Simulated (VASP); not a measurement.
A run of VASP 6.6.1 is set up as follows.

The input INCAR:

```
SYSTEM = Ir
PREC = Accurate
ENCUT = 520
EDIFF = 1E-7
ISMEAR = -1
SIGMA = 0.05
LREAL = .FALSE.
LASPH = .TRUE.
NELM = 100
ALGO = Normal
ISIF = 2
LWAVE = .FALSE.
LCHARG = .FALSE.
GGA = PE
NBANDS = 16
```

File KPOINTS:

```
Automatic mesh
0
G
  12 12 12
  0 0 0
```

The input POSCAR:

```
Ir
1.0
   -0.1113548921      2.7281948571      2.7281948571
    2.7281948571     -0.1113548921      2.7281948571
    2.7281948571      2.7281948571     -0.1113548921
Ir
2
Direct
    0.0000000000      0.0000000000      0.0000000000
    0.2500000000      0.2500000000      0.2500000000
```

Potentials or basis: VASP PAW PBE potentials, release 64 (Ir).

The run is started by

```bash
$ cat potpaw_PBE.64/Ir/POTCAR > POTCAR
$ mpirun -np 1 vasp_std > vasp.out
```

(1) What does it give for the pressure?

(2) Predict the largest force.

## Answers

(1) 0.8 GPa.

(2) 1.430 eV/Å.

Caveat: the cell differs from its parent crystal (equal xy, yz and zx shear strains of -4 %); forces of over 1 eV/Å act on the atoms, so gaps and moduli don't describe the material at rest.

Cost: the PBE single point behind this (2 atoms in its input) needed 3.9 min (wall time) on one MPI rank of Intel Xeon 8259CL. The host was shared, so the time is rough.
